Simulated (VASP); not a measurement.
A run of VASP 6.6.1 is set up as follows.

The input POSCAR:

```
Li
1.0
    3.1110021516      0.0000000000      0.0000000000
   -1.5555010758      2.6942068945      0.0000000000
    0.0000000000      0.0000000000      5.0930000000
Li
2
Direct
    0.3518916705      0.7037833410      0.2500000000
    0.6666666667      0.3333333333      0.7500000000
```

File INCAR.step1:

```
SYSTEM = Li
  PREC = Accurate
  ENCUT = 520
  ISMEAR = 0
  SIGMA = 0.15
  LREAL = .False.
  LASPH = .True.
  NELM = 80
  NBANDS = 10
  GGA = PE
  ALGO = Normal
  EDIFF = 1E-4
  LWAVE = .True.
  LCHARG = .False.
```

INCAR.step2

```
SYSTEM = Li
  PREC = Accurate
  ENCUT = 520
  EDIFF = 1E-7
  ISMEAR = 0
  SIGMA = 0.15
  LREAL = .False.
  LASPH = .True.
  NELM = 80
  ALGO = Normal
  ISIF = 2
  LWAVE = .False.
  LCHARG = .False.
  METAGGA = R2SCAN
  LMIXTAU = .True.
  NBANDS = 10
  ISTART = 1
```

File KPOINTS:

```
regular mesh
0
Gamma
  18 18 10
  0 0 0
```

Potentials or basis: VASP PAW PBE potentials, release 64 (Li_sv).

Launch:

```sh
$ cat potpaw_PBE.64/Li_sv/POTCAR > POTCAR
$ cp INCAR.step1 INCAR
$ mpirun -np 1 vasp_std > vasp.out
$ cp INCAR.step2 INCAR
$ mpirun -np 1 vasp_std > vasp.out
```

**Question.** Estimate the largest force.

**Answer.** 0.012 eV/Å.

**Question.** Estimate the band gap on the k mesh.

**Answer.** Zero (bands 3 and 4 overlap by 4.90 eV).

Forces on the atoms (eV/Å):
```
Li   0.000  0.012  0.000
Li   0.000 -0.012  0.000
```

Caveat: the cell differs from its parent crystal (+0.000) A along y and z); the PAW data sets were made with another functional, which shifts forces and pressure a little.

The r2SCAN single point behind this (2 atoms in its input) took 27 min of wall time on one MPI rank of Intel Xeon 8259CL. The host was shared with other jobs, which can slow a run.
